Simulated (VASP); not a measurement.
# HfBe2Si2 (P-1) in VASP: relaxation of cell and atoms with PBE

Aim: the relaxation of cell and atoms of HfBe2Si2 with PBE.

Everything below comes from runs of VASP 6.6.1. Logs are shortened: lines on timing, memory, paths and dates and some standing lists are left out, and cuts for length are marked.

## (1) The cell of the first run

The typed cell holds 5 atoms: a = 3.760 Å, b = 3.772 Å, c = 5.740 Å, α = 93.56°, β = 94.16°, γ = 119.34°.

## (2) Relaxation of cell and atoms, PBE

File INCAR:

```
PREC = Accurate
ENCUT = 600
EDIFF = 1E-6
ISMEAR = 0
SIGMA = 0.1
LREAL = F
LASPH = T
NELM = 80
ALGO = Fast
ISIF = 3
LWAVE = F
LCHARG = F
GGA = PE
IBRION = 2
NSW = 90
EDIFFG = -0.04
```

File KPOINTS:

```
regular mesh
0
Gamma
  6 6 4
```

File POSCAR:

```
HfBe2Si2
1.0
    3.7601821450      0.0000000000      0.0000000000
   -1.8482866069      3.2880858420      0.0000000000
   -0.4167171984     -0.6434199033      5.6885889944
Hf Be Si
1 2 2
Direct
    0.0000000000      0.0000000000      0.0000000000
    0.5873226261      0.2447965847      0.6933954818
    0.4126773739      0.7552034153      0.3066045182
    0.7473210756      0.4119331520      0.3064623006
    0.2526789244      0.5880668480      0.6935376994
```

Potentials or basis: VASP PAW PBE potentials, release 64 (Hf_pv, Be, Si).

Run with:

```
> cat potpaw_PBE.64/Hf_pv/POTCAR potpaw_PBE.64/Be/POTCAR potpaw_PBE.64/Si/POTCAR > POTCAR
> mpirun -np 1 vasp_std > vasp.out
```

OUTCAR:

```text
PREC = Accurate
   ENCUT = 600
   EDIFF = 1E-6
   ISMEAR = 0
   LREAL = F
   LASPH = T
   NELM = 80
   ISIF = 3
   GGA = PE
   IBRION = 2
   NSW = 90
   EDIFFG = -0.04

 ion  position               nearest neighbor table
   1  0.000  0.000  0.000-   2 2.75   3 2.75   5 2.75   4 2.75   2 2.76   3 2.76   4 2.79   5 2.79
                             4 2.84   5 2.84   2 2.88   3 2.88
   2  0.587  0.245  0.693-   5 2.16   5 2.18   5 2.20   4 2.39   1 2.75   1 2.76   1 2.88
   3  0.413  0.755  0.307-   4 2.16   4 2.18   4 2.20   5 2.39   1 2.75   1 2.76   1 2.88
   4  0.747  0.412  0.306-   3 2.16   3 2.18   3 2.20   2 2.39   5 2.64   1 2.75   1 2.79   1 2.84

   5  0.253  0.588  0.694-   2 2.16   2 2.18   2 2.20   3 2.39   4 2.64   1 2.75   1 2.79   1 2.84

  LATTYP: Found a triclinic cell.
 ALAT       =     6.6696735237
 B/A-ratio  =     0.8606129776
 C/A-ratio  =     0.9747499213
 COS(alpha) =     0.0059362679
 COS(beta)  =     0.4935066156
 COS(gamma) =     0.8254701535

  Lattice vectors:

 A1 = (   2.2650038053,  -2.6446659387,  -5.6885889944)
 A2 = (   0.4167171984,   0.6434199033,  -5.6885889944)
 A3 = (   5.6084687519,  -3.2880858420,   0.0000000000)

Analysis of symmetry for initial positions (statically):
=====================================================================
 Subroutine PRICEL returns:
 Original cell was already a primitive cell.

 Routine SETGRP: Setting up the symmetry group for a
 triclinic supercell.

 Subroutine GETGRP returns: Found  2 space group operations
 (whereof  2 operations were pure point group operations)
 out of a pool of  2 trial point group operations.

The static configuration has the point symmetry S_2 .

Analysis of symmetry for dynamics (positions and initial velocities):
=====================================================================
 Subroutine PRICEL returns:
 Original cell was already a primitive cell.

 Routine SETGRP: Setting up the symmetry group for a
 triclinic supercell.

 Subroutine GETGRP returns: Found  2 space group operations
 (whereof  2 operations were pure point group operations)
 out of a pool of  2 trial point group operations.

The dynamic configuration has the point symmetry S_2 .

 Subroutine INISYM returns: Found  2 space group operations
 (whereof  2 operations are pure point group operations),
 and found     1 'primitive' translations

----------------------------------------------------------------------------------------

                                     Primitive cell

  volume of cell :      70.3326

  direct lattice vectors                    reciprocal lattice vectors
     3.760182145  0.000000000  0.000000000     0.265944564  0.149491771  0.036390334
    -1.848286607  3.288085842  0.000000000     0.000000000  0.304128313  0.034399077
    -0.416717198 -0.643419903  5.688588994     0.000000000  0.000000000  0.175790517

  length of vectors
     3.760182145  3.771958627  5.740007591     0.307243482  0.306067521  0.175790517

  position of ions in fractional coordinates (direct lattice)
     0.000000000  0.000000000  0.000000000
     0.587322626  0.244796585  0.693395482
     0.412677374  0.755203415  0.306604518
     0.747321076  0.411933152  0.306462301
     0.252678924  0.588066848  0.693537699

  ion indices of the primitive-cell ions
   primitive index   ion index
                 1           1
                 2           2
                 3           3
                 4           4
                 5           5

----------------------------------------------------------------------------------------

 KPOINTS: regular mesh

Automatic generation of k-mesh.
 Grid dimensions read from file:
 generate k-points for:    6    6    4

 Generating k-lattice:

  Cartesian coordinates                     Fractional coordinates (reciprocal lattice)
     0.044324094  0.024915295  0.006065056     0.166666667  0.000000000  0.000000000
     0.000000000  0.050688052  0.005733179     0.000000000  0.166666667 -0.000000000
     0.000000000  0.000000000  0.043947629     0.000000000  0.000000000  0.250000000

  Length of vectors
     0.051207247  0.051011253  0.043947629

  Shift w.r.t. Gamma in fractional coordinates (k-lattice)
     0.000000000  0.000000000  0.000000000

 Subroutine IBZKPT returns following result:
 ===========================================

 Found     76 irreducible k-points:

 Following reciprocal coordinates:
            Coordinates               Weight
  0.000000  0.000000  0.000000      1.000000
  0.166667  0.000000  0.000000      2.000000
  0.333333  0.000000 -0.000000      2.000000
  0.500000  0.000000  0.000000      1.000000
  0.000000  0.166667 -0.000000      2.000000
  0.166667  0.166667  0.000000      2.000000
[... 16 lines left out ...]
  0.333333  0.000000  0.250000      2.000000
  0.500000  0.000000  0.250000      2.000000
 [... further k-points ...]
   k-points           NKPTS =     76   k-points in BZ     NKDIM =     76   number of bands    NBANDS=     15
   number of dos      NEDOS =    301   number of ions     NIONS =      5
   total plane-waves  NPLWV =  43200
   dimension x,y,z NGX =    30 NGY =   30 NGZ =   48
   dimension x,y,z NGXF=    60 NGYF=   60 NGZF=   96
   ions per type =               1   2   2
   NGX,Y,Z   is equivalent  to a cutoff of  13.26, 13.22, 13.90 a.u.
   NGXF,Y,Z  is equivalent  to a cutoff of  26.53, 26.44, 27.80 a.u.
 SYSTEM =  unknown system
   PREC   = accura    normal or accurate (medium, high low for compatibility)
   ISTART =      0    job   : 0-new  1-cont  2-samecut
   ICHARG =      2    charge: 1-file 2-atom 10-const
   ISPIN  =      1    spin polarized calculation?
   LNONCOLLINEAR =      F non collinear calculations
   LSORBIT =      F    spin-orbit coupling
   LASPH  =      T    aspherical Exc in radial PAW
   ENCUT  =  600.0 eV  44.10 Ry    6.64 a.u.   7.51  7.53 11.46*2*pi/ulx,y,z
   NELM   =     80;   NELMIN=  2; NELMDL= -5     # of ELM steps
   EDIFF  = 0.1E-05   stopping-criterion for ELM
   LREAL  =      F    real-space projection
   EDIFFG = -.4E-01   stopping-criterion for IOM
   NSW    =     90    number of steps for IOM
   IBRION =      2    ionic relax: 0-MD 1-quasi-New 2-CG
   NFREE  =      1    steps in history (QN), initial steepest desc. (CG)
   ISIF   =      3    stress and relaxation
   ISYM   =      2    0-nonsym 1-usesym 2-fastsym
   POTIM  = 0.5000    time-step for ionic-motion
   TEBEG  =    0.0;   TEEND  =   0.0 temperature during run
   PSTRESS=    0.0 pullay stress
   NELECT =      22.0000    total number of electrons
   NUPDOWN=      -1.0000    fix difference up-down
   EMIN   =  10.00;   EMAX   =-10.00  energy-range for DOS
   EFERMI =   0.00;   METHOD = LEGACY
   ISMEAR =     0;   SIGMA  =   0.10  broadening in eV -4-tet -1-fermi 0-gaus
   EFERMI_NEDOS =   21; number of points for ismear=-14 and -15
   IALGO  =     68    algorithm
   IMIX   =      4    mixing-type and parameters
     AMIX     =   0.40;   BMIX     =  1.00
     AMIX_MAG =   1.60;   BMIX_MAG =  1.00
  volume/ion in A,a.u.               =      14.07        94.93
  Fermi-wavevector in a.u.,A,eV,Ry     =   1.111297  2.100047 16.802941  1.234981
  Thomas-Fermi vector in A             =   2.247859
   LORBIT       =      0    0 simple, 1 ext, 2 COOP (PROOUT), +10 PAW based schemes
   GGA     = PE    functional components
   LHFCALC =     F    Hartree Fock is set to
   AEXX    =    0.0000 exact exchange contribution
   IVDW    =     0    specifies the selected vdW correction
   LEPSILON=     F    determine dielectric tensor
   LRPA    =     F    only Hartree local field effects (RPA)
 conjugate gradient relaxation of ions
 non-spin polarized calculation
 RMM-DIIS sequential band-by-band and
 Gauss-broadening in eV      SIGMA  =   0.10
  energy-cutoff  :      600.00
  volume of cell :       70.33
 maximum number of plane-waves:      2369
   NGX = 15   NGY = 15   NGZ = 23

--------------------------------------- Ionic step        1  -------------------------------------------

 number of electron      21.9999999 magnetization

 Free energy of the ion-electron system (eV)
  ---------------------------------------------------
  ext. energy  EPLUGINS =         0.00000000
  ---------------------------------------------------
  free energy    TOTEN  =       -29.37126112 eV

  energy without entropy =      -29.36397281  energy(sigma->0) =      -29.36761696

------------------------ aborting loop because EDIFF is reached ----------------------------------------

  FORCE on cell =-STRESS in cart. coord.  units (eV):
  Direction    XX          YY          ZZ          XY          YZ          ZX
  --------------------------------------------------------------------------------------
  -------------------------------------------------------------------------------------
  Total        0.2423566      0.5825772     -0.3117525     -0.1005224      0.1593571      0.1453124
  in kB        5.5208865     13.2711163     -7.1017262     -2.2899017      3.6301569      3.3102190
  external PRESSURE =       3.8967589 kB  Pullay stress =       0.0000000 kB
[... 98 lines left out ...]
  FREE ENERGIE OF THE ION-ELECTRON SYSTEM (eV)
  ---------------------------------------------------
  free  energy   TOTEN  =       -29.3759648202 eV

  energy  without entropy=      -29.3687744687  energy(sigma->0) =      -29.37236964

[... ionic steps 4 to 16 ...]

--------------------------------------- Ionic step       17  -------------------------------------------

 number of electron      22.0000000 magnetization

------------------------ aborting loop because EDIFF is reached ----------------------------------------
[... 73 lines left out ...]
--------------------------------------- Ionic step       19  -------------------------------------------

 number of electron      22.0000000 magnetization

 Free energy of the ion-electron system (eV)
  ---------------------------------------------------
  ext. energy  EPLUGINS =         0.00000000
  ---------------------------------------------------
  free energy    TOTEN  =       -29.39589359 eV

  energy without entropy =      -29.38941130  energy(sigma->0) =      -29.39265244

 E-fermi :   6.8296     XC(G=0): -10.7341

 val. band max:        6.8118065586   @ k =   0.5000   0.1667   0.5000
 cond. band min:       6.8323642781   @ k =  -0.1667   0.1667  -0.0000
 fundamental gap:      0.0205577195
 Fermi energy:         6.8295992917

 k-point     1 :       0.0000    0.0000    0.0000
  band No.  band energies     occupation
      1     -24.1714      2.00000
      2     -24.1318      2.00000
      3     -24.1077      2.00000
      4      -4.8245      2.00000
      5      -0.8055      2.00000
      6       0.4710      2.00000
      7       4.5575      2.00000
      8       4.6995      2.00000
      9       6.1563      2.00000
     10       6.9614      0.06242
     11       6.9906      0.02277
     12       7.2987      0.00000
     13       7.7078      0.00000
     14       8.9627      0.00000
[... 401 lines left out ...]
      2     -24.1580      2.00000
      3     -24.1453      2.00000
      4      -2.3338      2.00000
      5      -1.4361      2.00000
      6       0.6901      2.00000
      7       1.7248      2.00000
      8       3.5369      2.00000
      9       4.0239      2.00000
     10       5.2720      2.00000
     11       5.3045      2.00000
     12       6.2713      2.00000
     13       9.3232      0.00000
     14       9.6931      0.00000
     15      10.1406      0.00000

 [... further k-points ...]

------------------------ aborting loop because EDIFF is reached ----------------------------------------

  FORCE on cell =-STRESS in cart. coord.  units (eV):
  Direction    XX          YY          ZZ          XY          YZ          ZX
  --------------------------------------------------------------------------------------
  -------------------------------------------------------------------------------------
  Total        0.0413083      0.0534795     -0.0139859      0.0354989      0.0694904      0.0607653
  in kB        0.9320696      1.2066961     -0.3155736      0.8009873      1.5679607      1.3710904
  external PRESSURE =       0.6077307 kB  Pullay stress =       0.0000000 kB
[... 20 lines left out ...]
  FREE ENERGIE OF THE ION-ELECTRON SYSTEM (eV)
  ---------------------------------------------------
  free  energy   TOTEN  =       -29.3958935864 eV

  energy  without entropy=      -29.3894112958  energy(sigma->0) =      -29.39265244

 reached required accuracy - stopping structural energy minimisation
```

It took 23 min on 1 thread of Oxide Virtual Turin-like, shared host; peak memory 0.26 GiB.

What came out:

* Free energy: -29.3959 eV
* Relaxed volume: 14.20 Å³/atom
* Relaxed cell: a = 3.795 Å, b = 3.782 Å, c = 5.755 Å, α = 90.42°, β = 96.42°, γ = 119.84°
* Space group after relaxing (to 0.05 Å): P-1 (No. 2)
* Energy gained by relaxing: 4.9 meV/atom
* Ionic steps: 19
* Pressure after relaxing: 0.1 GPa
* Largest force after relaxing: 0.039 eV/Å
* Band gap on the k mesh: zero (band 11 reaches 7.05 eV, above the bottom of band 12 at 5.93 eV)

Forces on the atoms (eV/Å):
```
Hf   0.000  0.000  0.000
Be  -0.025 -0.003  0.029
Be   0.025  0.003 -0.029
Si  -0.023 -0.007 -0.031
Si   0.023  0.007  0.031
```

Stress tensor (GPa, compression positive):
```
 0.09  0.08  0.14
 0.08  0.12  0.16
 0.14  0.16 -0.03
```

Step by step:
```tsv
step	energy change (eV)	largest force (eV/Å)	pressure (GPa)	volume (Å³)
1	0.0000	0.1877	0.39	70.33
2	-0.0047	0.1009	-0.32	70.68
3	-0.0047	0.1027	-0.31	70.69
4	-0.0063	0.0759	0.06	70.48
5	-0.0068	0.0594	0.36	70.32
6	-0.0082	0.0535	0.26	70.43
7	-0.0106	0.0835	-0.10	70.75
8	-0.0108	0.1063	-0.25	70.89
9	-0.0119	0.0955	-0.20	70.90
10	-0.0141	0.0811	-0.05	70.93
11	-0.0138	0.1502	0.25	70.99
12	-0.0147	0.0998	0.09	70.96
13	-0.0162	0.0884	0.01	71.03
14	-0.0173	0.0753	-0.20	71.23
15	-0.0174	0.0767	-0.15	71.18
16	-0.0194	0.0647	-0.11	71.15
17	-0.0228	0.0661	0.00	71.05
18	-0.0231	0.0669	0.03	71.01
19	-0.0246	0.0390	0.06	71.01
```

Final structure:
```
Hf Be Si
1.0
     3.79465   -0.00835   -0.07507
    -1.87293    3.28363    0.10202
    -0.53170   -0.52897    5.70585
Hf Be Si
1 2 2
Direct
  0.00000 0.00000 0.00000
  0.58137 0.28560 0.68950
  0.41863 0.71440 0.31050
  0.75600 0.38191 0.30205
  0.24400 0.61809 0.69795
```

Levels at points of the mesh, in eV from the Fermi level:
| k point | band 9 | band 10 | band 11 | band 12 | band 13 | band 14 |
| --- | --- | --- | --- | --- | --- | --- |
| (0.00, 0.00, 0.00) | -0.67 | 0.13 | 0.16 | 0.47 | 0.88 | 2.13 |
| (0.50, 0.00, 0.00) | -2.88 | -2.20 | -2.12 | -0.90 | 2.93 | 3.32 |
| (0.00, 0.50, 0.00) | -3.08 | -2.73 | -2.53 | 0.05 | 2.88 | 3.01 |
| (0.50, 0.50, 0.00) | -3.14 | -2.76 | -2.52 | 0.13 | 2.88 | 3.11 |
| (0.00, 0.00, 0.50) | -1.77 | -0.83 | -0.67 | 0.02 | 0.09 | 1.66 |
| (0.50, 0.00, 0.50) | -2.08 | -1.07 | -0.97 | -0.18 | 1.73 | 2.55 |
| (0.00, 0.50, 0.50) | -2.72 | -2.10 | -1.10 | 1.38 | 1.93 | 2.40 |
| (0.50, 0.50, 0.50) | -2.68 | -2.20 | -1.17 | 1.52 | 2.02 | 2.34 |

Caveat: spin-orbit coupling is left out, which moves the levels of the heavy elements.
